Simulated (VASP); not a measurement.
Crystal: Si4O.

```
Si O
1.0
     4.84988    0.00000    0.00000
     0.00000    4.84988    0.00000
     0.00000    0.00000    3.13806
Si O
4 1
Direct
  0.68120 0.68459 0.50000
  0.31880 0.31541 0.50000
  0.31541 0.68120 0.50000
  0.68459 0.31880 0.50000
  0.50000 0.50000 0.00000
```

The cell was generated, and may not be a known phase.

| Quantity | Value |
| --- | --- |
| Program | VASP 6.6.1 |
| Task | relaxation of cell and atoms |
| Functional | PBE |
| Potentials or basis | VASP PAW PBE potentials, release 64 (Si, O_h) |
| Cutoff | 1340 eV |
| k mesh | 4 × 4 × 6 |
| Occupations | gaussian, width 0.1 eV |
| Spin | no spin polarisation |

At the start: pressure 101.8 GPa; volume 14.76 Å³/atom.

Question: Where does the relaxation end?

Answer: Over 24 steps the energy falls by 3280.1 meV/atom and the volume is 14.55 Å³/atom (-1.4 %); space group P4/mmm (No. 123, to 0.1 Å) before and after.

Step by step:
| step | energy change (eV) | largest force (eV/Å) | pressure (GPa) | volume (Å³) |
| --- | --- | --- | --- | --- |
| 1 | 0.0000 | 24.4400 | 101.84 | 73.81 |
| 2 | -7.9601 | 1.1032 | -2.66 | 221.29 |
| 3 | -8.3576 | 0.7000 | -3.67 | 211.25 |
| 4 | -8.7065 | 0.4416 | -4.60 | 202.38 |
| 5 | -11.9891 | 0.1913 | -12.33 | 128.10 |
| 6 | -14.7350 | 0.6342 | -13.13 | 98.64 |
| 7 | -15.7559 | 0.0761 | -4.55 | 85.67 |
| 8 | -15.7484 | 0.7189 | -0.28 | 82.70 |
| 9 | -15.7734 | 0.3383 | -2.77 | 84.33 |
| 10 | -15.7732 | 0.3870 | -2.46 | 84.11 |
| 11 | -15.8284 | 0.3768 | -0.88 | 81.47 |
| 12 | -15.8618 | 0.3289 | 2.64 | 77.07 |
| 13 | -15.8900 | 0.3177 | 2.59 | 76.47 |
| 14 | -15.9831 | 0.1208 | 3.09 | 74.67 |
| 15 | -16.1095 | 0.3038 | 5.59 | 71.04 |
| 16 | -16.1925 | 0.3903 | 4.65 | 71.06 |
| 17 | -16.3091 | 0.6107 | 3.16 | 70.99 |
| 18 | -16.3200 | 0.6615 | 2.83 | 70.93 |
| 19 | -16.3524 | 0.5107 | 1.78 | 71.58 |
| 20 | -16.3932 | 0.1598 | -0.75 | 73.37 |
| 21 | -16.3938 | 0.1158 | -1.03 | 73.60 |
| 22 | -16.3970 | 0.0662 | -0.56 | 73.25 |
| 23 | -16.4004 | 0.0178 | 0.06 | 72.80 |
| 24 | -16.4004 | 0.0192 | 0.14 | 72.74 |

Final structure:
```cif
data_structure
_symmetry_space_group_name_H-M 'P 1'
_symmetry_Int_Tables_number 1
_cell_length_a 5.2284
_cell_length_b 5.2284
_cell_length_c 2.6610
_cell_angle_alpha 90.000
_cell_angle_beta 90.000
_cell_angle_gamma 90.000
_cell_volume 72.74
loop_
_atom_site_label
_atom_site_type_symbol
_atom_site_fract_x
_atom_site_fract_y
_atom_site_fract_z
_atom_site_occupancy
Si1 Si 0.75639 0.76020 0.50000 1
Si2 Si 0.24361 0.23980 0.50000 1
Si3 Si 0.23980 0.75639 0.50000 1
Si4 Si 0.76020 0.24361 0.50000 1
O1 O 0.50000 0.50000 0.00000 1
```

Caveat: a cell axis changed by over 15 % at a fixed basis, so the end point is rough.

Timing: the PBE cell relaxation behind this (5 atoms in its input) took 37 min of wall time on one MPI rank of Intel Xeon Platinum 8259CL (Skylake/Cascade Lake). Launch command: `mpirun -np 1 vasp_std > vasp.out`. The host was shared with other jobs.
